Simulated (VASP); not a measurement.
# ZnS in VASP: further runs

The runs below take ZnS through electric field gradients, with PBE.

All numbers are computed with VASP 6.6.1; they aren't measurements. Logs are shortened: lines on timing, memory, paths and dates and some standing lists are left out, and cuts for length are marked.

## 1. The cell of the first run

The structure is hexagonal, space group P6_3mc (No. 186). The conventional cell has a = 3.811 Å, b = 3.811 Å, c = 6.172 Å, α = 90.00°, β = 90.00°, γ = 120.00°. Within 3.1 Å of Zn (site symmetry 3m) lie 4 S at 2.31 to 2.38 Å. Within 3.1 Å of S (site symmetry 3m) lie 4 Zn at 2.31 to 2.38 Å.

## 2. Electric field gradients, PBE (zz strain of -1 %)

The input, INCAR:

```
SYSTEM = ZnS
ALGO = Normal
EDIFF = 1E-8
ENCUT = 400
GGA = PE
GGA_COMPAT = .FALSE.
ISIF = 2
ISMEAR = -1
LASPH = .TRUE.
LCHARG = .FALSE.
LEFG = .TRUE.
LREAL = .FALSE.
LWAVE = .FALSE.
NBANDS = 26
NELM = 120
PREC = Accurate
SIGMA = 0.03
```

The input, KPOINTS:

```
k-points
0
G
  8 8 5
  0 0 0
```

The input, POSCAR:

```
ZnS
1.0
    3.8109987816      0.0000000000      0.0000000000
   -1.9054993908      3.3004217586      0.0000000000
    0.0000000000      0.0000000000      6.1716600000
Zn S
2 2
Direct
    0.3333333333      0.6666666667      0.0000000000
    0.6666666667      0.3333333333      0.5000000000
    0.3333333333      0.6666666667      0.3850000000
    0.6666666667      0.3333333333      0.8850000000
```

Potentials or basis: VASP PAW PBE potentials, release 64 (Zn, S).

Command:

```bash
cat potpaw_PBE.64/Zn/POTCAR potpaw_PBE.64/S/POTCAR > POTCAR
mpirun -np 1 vasp_std > vasp.out
```

OUTCAR:

```text
SYSTEM = ZnS
   EDIFF = 1E-8
   ENCUT = 400
   GGA = PE
   ISIF = 2
   ISMEAR = -1
   LASPH = .TRUE.
   LREAL = .FALSE.
   NELM = 120
   PREC = Accurate

 ion  position               nearest neighbor table
   1  0.333  0.667  0.000-   4 2.31   4 2.31   4 2.31   3 2.38
   2  0.667  0.333  0.500-   3 2.31   3 2.31   3 2.31   4 2.38
   3  0.333  0.667  0.385-   2 2.31   2 2.31   2 2.31   1 2.38
   4  0.667  0.333  0.885-   1 2.31   1 2.31   1 2.31   2 2.38

  LATTYP: Found a hexagonal cell.
 ALAT       =     3.8109987816
 C/A-ratio  =     1.6194337374

  Lattice vectors:

 A1 = (   3.8109987816,   0.0000000000,   0.0000000000)
 A2 = (  -1.9054993908,   3.3004217586,   0.0000000000)
 A3 = (   0.0000000000,   0.0000000000,   6.1716600000)

Analysis of symmetry for initial positions (statically):
=====================================================================
 Subroutine PRICEL returns:
 Original cell was already a primitive cell.

 Routine SETGRP: Setting up the symmetry group for a
 hexagonal supercell.

 Subroutine GETGRP returns: Found 12 space group operations
 (whereof  6 operations were pure point group operations)
 out of a pool of 24 trial point group operations.

The static configuration has the point symmetry C_3v.
 The point group associated with its full space group is C_6v.

Analysis of symmetry for dynamics (positions and initial velocities):
=====================================================================
 Subroutine PRICEL returns:
 Original cell was already a primitive cell.

 Routine SETGRP: Setting up the symmetry group for a
 hexagonal supercell.

 Subroutine GETGRP returns: Found 12 space group operations
 (whereof  6 operations were pure point group operations)
 out of a pool of 24 trial point group operations.

The dynamic configuration has the point symmetry C_3v.
 The point group associated with its full space group is C_6v.

 Subroutine INISYM returns: Found 12 space group operations
 (whereof  6 operations are pure point group operations),
 and found     1 'primitive' translations

----------------------------------------------------------------------------------------

                                     Primitive cell

  volume of cell :      77.6265

  direct lattice vectors                    reciprocal lattice vectors
     3.810998782  0.000000000  0.000000000     0.262398405  0.151495789  0.000000000
    -1.905499391  3.300421759  0.000000000     0.000000000  0.302991579  0.000000000
     0.000000000  0.000000000  6.171660000     0.000000000  0.000000000  0.162030961

  length of vectors
     3.810998782  3.810998782  6.171660000     0.302991579  0.302991579  0.162030961

  position of ions in fractional coordinates (direct lattice)
     0.333333333  0.666666667  0.000000000
     0.666666667  0.333333333  0.500000000
     0.333333333  0.666666667  0.385000000
     0.666666667  0.333333333  0.885000000

  ion indices of the primitive-cell ions
   primitive index   ion index
                 1           1
                 2           2
                 3           3
                 4           4

----------------------------------------------------------------------------------------

 KPOINTS: k-points

Automatic generation of k-mesh.
 Grid dimensions read from file:
 generate k-points for:    8    8    5

 Generating k-lattice:

  Cartesian coordinates                     Fractional coordinates (reciprocal lattice)
     0.032799801  0.018936974  0.000000000     0.125000000  0.000000000  0.000000000
     0.000000000  0.037873947  0.000000000     0.000000000  0.125000000  0.000000000
     0.000000000  0.000000000  0.032406192     0.000000000  0.000000000  0.200000000

  Length of vectors
     0.037873947  0.037873947  0.032406192

  Shift w.r.t. Gamma in fractional coordinates (k-lattice)
     0.000000000  0.000000000  0.000000000

 Subroutine IBZKPT returns following result:
 ===========================================

 Found     30 irreducible k-points:

 Following reciprocal coordinates:
            Coordinates               Weight
  0.000000  0.000000  0.000000      1.000000
  0.125000  0.000000  0.000000      6.000000
  0.250000  0.000000  0.000000      6.000000
  0.375000  0.000000  0.000000      6.000000
  0.500000  0.000000  0.000000      3.000000
  0.125000  0.125000  0.000000      6.000000
[... 16 lines left out ...]
  0.250000  0.000000  0.400000     12.000000
  0.375000  0.000000  0.400000     12.000000
 [... further k-points ...]
   k-points           NKPTS =     30   k-points in BZ     NKDIM =     30   number of bands    NBANDS=     26
   number of dos      NEDOS =    301   number of ions     NIONS =      4
   total plane-waves  NPLWV =  31360
   dimension x,y,z NGX =    28 NGY =   28 NGZ =   40
   dimension x,y,z NGXF=    56 NGYF=   56 NGZF=   80
   ions per type =               2   2
   NGX,Y,Z   is equivalent  to a cutoff of  12.21, 12.21, 10.77 a.u.
   NGXF,Y,Z  is equivalent  to a cutoff of  24.43, 24.43, 21.55 a.u.
 SYSTEM =  ZnS
   PREC   = accura    normal or accurate (medium, high low for compatibility)
   ISTART =      0    job   : 0-new  1-cont  2-samecut
   ICHARG =      2    charge: 1-file 2-atom 10-const
   ISPIN  =      1    spin polarized calculation?
   LNONCOLLINEAR =      F non collinear calculations
   LSORBIT =      F    spin-orbit coupling
   LASPH  =      T    aspherical Exc in radial PAW
   ENCUT  =  400.0 eV  29.40 Ry    5.42 a.u.   6.21  6.21 10.06*2*pi/ulx,y,z
   NELM   =    120;   NELMIN=  2; NELMDL= -5     # of ELM steps
   EDIFF  = 0.1E-07   stopping-criterion for ELM
   LREAL  =      F    real-space projection
   EDIFFG = 0.1E-06   stopping-criterion for IOM
   NSW    =      0    number of steps for IOM
   IBRION =     -1    ionic relax: 0-MD 1-quasi-New 2-CG
   NFREE  =      0    steps in history (QN), initial steepest desc. (CG)
   ISIF   =      2    stress and relaxation
   ISYM   =      2    0-nonsym 1-usesym 2-fastsym
   POTIM  = 0.5000    time-step for ionic-motion
   TEBEG  =    0.0;   TEEND  =   0.0 temperature during run
   PSTRESS=    0.0 pullay stress
   NELECT =      36.0000    total number of electrons
   NUPDOWN=      -1.0000    fix difference up-down
   EMIN   =  10.00;   EMAX   =-10.00  energy-range for DOS
   EFERMI =   0.00;   METHOD = LEGACY
   ISMEAR =    -1;   SIGMA  =   0.03  broadening in eV -4-tet -1-fermi 0-gaus
   EFERMI_NEDOS =   21; number of points for ismear=-14 and -15
   IALGO  =     38    algorithm
   IMIX   =      4    mixing-type and parameters
     AMIX     =   0.40;   BMIX     =  1.00
     AMIX_MAG =   1.60;   BMIX_MAG =  1.00
  volume/ion in A,a.u.               =      19.41       130.96
  Fermi-wavevector in a.u.,A,eV,Ry     =   1.267182  2.394626 21.847550  1.605750
  Thomas-Fermi vector in A             =   2.400343
   LORBIT       =      0    0 simple, 1 ext, 2 COOP (PROOUT), +10 PAW based schemes
   GGA     = PE    functional components
   LHFCALC =     F    Hartree Fock is set to
   AEXX    =    0.0000 exact exchange contribution
   IVDW    =     0    specifies the selected vdW correction
   LEPSILON=     F    determine dielectric tensor
   LRPA    =     F    only Hartree local field effects (RPA)
 non-spin polarized calculation
  energy-cutoff  :      400.00
  volume of cell :       77.63
 maximum number of plane-waves:      1430
 NGX is ok and might be reduce to    28

 number of electron      36.0000013 magnetization

 Free energy of the ion-electron system (eV)
  ---------------------------------------------------
  ext. energy  EPLUGINS =         0.00000000
  ---------------------------------------------------
  free energy    TOTEN  =       -13.64142889 eV

  energy without entropy =      -13.64142889  energy(sigma->0) =      -13.64142889

 E-fermi :   2.8565     XC(G=0):  -9.6990

 val. band max:        2.2784390256   @ k =   0.0000   0.0000   0.0000
 cond. band min:       4.5601245060   @ k =   0.0000   0.0000   0.0000
 fundamental gap:      2.2816854805
 Fermi energy:         2.8564653139

 k-point     1 :       0.0000    0.0000    0.0000
  band No.  band energies     occupation
      1     -11.0049      2.00000
      2     -10.0382      2.00000
      3      -4.1414      2.00000
      4      -4.1414      2.00000
      5      -4.0762      2.00000
      6      -4.0740      2.00000
[... 18 lines left out ...]
     25       9.8746      0.00000
     26      11.6891      0.00000

 k-point     2 :       0.1250    0.0000    0.0000
  band No.  band energies     occupation
      1     -10.8979      2.00000
      2      -9.9785      2.00000
      3      -4.1512      2.00000
      4      -4.1163      2.00000
      5      -4.0689      2.00000
      6      -4.0469      2.00000
[... 18 lines left out ...]
     25      10.3619      0.00000
     26      10.9492      0.00000

 k-point     3 :       0.2500    0.0000    0.0000
  band No.  band energies     occupation
      1     -10.6106      2.00000
      2      -9.8401      2.00000
      3      -4.1552      2.00000
      4      -4.0605      2.00000
      5      -4.0472      2.00000
      6      -3.9666      2.00000
[... 18 lines left out ...]
     25      10.7066      0.00000
     26      11.2907      0.00000

 k-point     4 :       0.3750    0.0000    0.0000
  band No.  band energies     occupation
      1     -10.2543      2.00000
      2      -9.7314      2.00000
      3      -4.1281      2.00000
      4      -4.0162      2.00000
      5      -3.9832      2.00000
      6      -3.8685      2.00000
[... 18 lines left out ...]
     25      11.0727      0.00000
     26      12.5507      0.00000
[... 496 lines left out ...]
      1     -10.6118      2.00000
      2     -10.3301      2.00000
      3      -4.1457      2.00000
      4      -4.1144      2.00000
      5      -4.0969      2.00000
      6      -4.0738      2.00000
[... 18 lines left out ...]
     25       9.6171      0.00000
     26      10.0630      0.00000

 k-point    23 :       0.2500    0.0000    0.4000
  band No.  band energies     occupation
      1     -10.3622      2.00000
      2     -10.1247      2.00000
      3      -4.1578      2.00000
      4      -4.1169      2.00000
      5      -4.0296      2.00000
      6      -3.9978      2.00000
[... 18 lines left out ...]
     25      10.2314      0.00000
     26      10.6986      0.00000

 k-point    24 :       0.3750    0.0000    0.4000
  band No.  band energies     occupation
      1     -10.0735      2.00000
      2      -9.9110      2.00000
      3      -4.1427      2.00000
      4      -4.0983      2.00000
      5      -3.9673      2.00000
      6      -3.9212      2.00000
[... 18 lines left out ...]
     25      11.3565      0.00000
     26      11.6757      0.00000

 [... further k-points ...]
[... 5 lines left out ...]
  --------------------------------------------------------------------------------------
  -------------------------------------------------------------------------------------
  Total        1.5878968      1.5878968      1.1859814      0.0000000      0.0000000      0.0000000
  in kB       32.7734835     32.7734835     24.4781291      0.0000000      0.0000000      0.0000000
  external PRESSURE =      30.0083654 kB  Pullay stress =       0.0000000 kB

 VOLUME and BASIS-vectors are now :
 -----------------------------------------------------------------------------
  energy-cutoff  :      400.00
  volume of cell :       77.63
      direct lattice vectors                 reciprocal lattice vectors
     3.810998782  0.000000000  0.000000000     0.262398405  0.151495789  0.000000000
    -1.905499391  3.300421759  0.000000000     0.000000000  0.302991579  0.000000000
     0.000000000  0.000000000  6.171660000     0.000000000  0.000000000  0.162030961

 POSITION                                       TOTAL-FORCE (eV/Angst)
 -----------------------------------------------------------------------------------
     -0.00000      2.20028      0.00000        -0.000000      0.000000      0.276566
      1.90550      1.10014      3.08583         0.000000     -0.000000      0.276566
     -0.00000      2.20028      2.37609         0.000000      0.000000     -0.276566
      1.90550      1.10014      5.46192         0.000000      0.000000     -0.276566
 -----------------------------------------------------------------------------------
    total drift:                               -0.000000     -0.000001     -0.000069

  FREE ENERGIE OF THE ION-ELECTRON SYSTEM (eV)
  ---------------------------------------------------
  free  energy   TOTEN  =       -13.6414288869 eV

  energy  without entropy=      -13.6414288869  energy(sigma->0) =      -13.64142889

 Electric field gradients (V/A^2)
---------------------------------------------------------------------
 ion       V_xx      V_yy      V_zz      V_xy      V_xz      V_yz
---------------------------------------------------------------------
   1      -7.549    -7.542    15.091     0.006     0.000    -0.000
   2      -7.549    -7.542    15.091     0.006    -0.000     0.000
   3       3.624     3.624    -7.248    -0.000     0.000    -0.000
   4       3.624     3.624    -7.248    -0.000    -0.000     0.000
---------------------------------------------------------------------

 Electric field gradients after diagonalization (V/A^2)
 (convention: |V_zz| > |V_xx| > |V_yy|)
----------------------------------------------------------------------
 ion       V_xx      V_yy      V_zz     asymmetry (V_yy - V_xx)/ V_zz
----------------------------------------------------------------------
   1      -7.552    -7.539    15.091       0.001
   2      -7.552    -7.539    15.091       0.001
   3       3.624     3.624    -7.248       0.000
   4       3.624     3.624    -7.248       0.000
----------------------------------------------------------------------

           NMR quadrupolar parameters

 Cq : quadrupolar parameter    Cq=e*Q*V_zz/h
 eta: asymmetry parameters     (V_yy - V_xx)/ V_zz
 Q  : nuclear electric quadrupole moment in mb (millibarn)
----------------------------------------------------------------------
 ion       Cq(MHz)       eta       Q (mb)
----------------------------------------------------------------------
   1       0.036       0.001       1.000
   2       0.036       0.001       1.000
   3      -0.018       0.000       1.000
   4      -0.018       0.000       1.000
----------------------------------------------------------------------
```

It took 42 s on 1 thread of Intel Xeon Platinum 8375C at 2.90GHz (Ice Lake), shared host; peak memory 0.18 GiB.

Results:

```yaml
Free_energy: -13.6414 eV
Pressure: 3.0 GPa
Largest_force: 0.277 eV/Å
Band_gap_on_the_k_mesh: 2.28 eV
Largest_electric_field_gradient_by_atom: Zn +15.1; S -7.2 V/Å²
```

Forces on the atoms (eV/Å):
```
Zn   0.000  0.000  0.277
Zn   0.000  0.000  0.277
S    0.000  0.000 -0.277
S    0.000  0.000 -0.277
```

Electric field gradients, principal values (V/Å²):
```
atom   least  middle  greatest (by size)
1 Zn  -7.539  -7.552              15.091
2 Zn  -7.539  -7.552              15.091
 3 S   3.624   3.624              -7.248
 4 S   3.624   3.624              -7.248
```

Caveat: the cell differs from its parent crystal (zz strain of -1 %); the cell stands under pressure; without QUAD_EFG the Cq values of the log hold for a quadrupole moment of 1 mb, not for the nuclei.

[end of part 1 of 3]
